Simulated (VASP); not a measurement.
**Au: single point with PBE**

Au, a slab with vacuum:

```xyz
6
Lattice="2.0790 -2.0790 0.0000 2.0790 0.0000 -2.0790 11.7803 11.7803 11.7803" Properties=species:S:1:pos:R:3 pbc="T T T"
Au    3.4649   -0.6932   -0.6932
Au    7.6230    7.6230    7.6230
Au    3.4649    1.3859    1.3859
Au    7.6230    3.4649    3.4649
Au    3.4649    3.4649    3.4649
Au    7.6230    5.5440    5.5440
```

This cell differs from its parent crystal: the distance across one plane changed.

* Program: VASP 6.6.1
* Task: single point
* Functional: PBE
* Potentials or basis: VASP PAW PBE potentials, release 64 (Au)
* Cutoff: 520 eV
* k mesh: 23 × 23 × 4
* Occupations: gaussian, width 0.15 eV
* Spin: no spin polarisation

| Property | Result |
| --- | --- |
| Largest force | 0.124 eV/Å |
| Band gap on the k mesh | zero (bands 33 and 34 overlap by 4.78 eV) |

Forces in eV/Å, atoms in the order of the input:
```
Au  -0.048 -0.048 -0.048
Au   0.048  0.048  0.048
Au   0.071  0.071  0.071
Au   0.016  0.016  0.016
Au  -0.016 -0.016 -0.016
Au  -0.071 -0.071 -0.071
```

Levels at points of the mesh, in eV from the Fermi level:
```
           k point  band 30  band 31  band 32  band 33  band 34  band 35  band 36  band 37  band 38  band 39
(0.00, 0.00, 0.00)    -2.49    -2.49    -2.14    -2.14    -1.99    -1.99    -0.67     0.06     4.20     4.59
(0.00, 0.00, 0.50)    -2.49    -2.49    -2.14    -2.14    -1.99    -1.99    -0.69     0.09     3.89     5.38
```

Run time: 32 min on 1 thread of Oxide Virtual Turin-like Processor (shared host), peak memory 0.94 GiB.

Caveat: the cell differs from its parent crystal (the distance across one plane changed); there is no dipole correction, which matters where the two faces differ; spin-orbit coupling is left out, which moves the levels of the heavy elements.
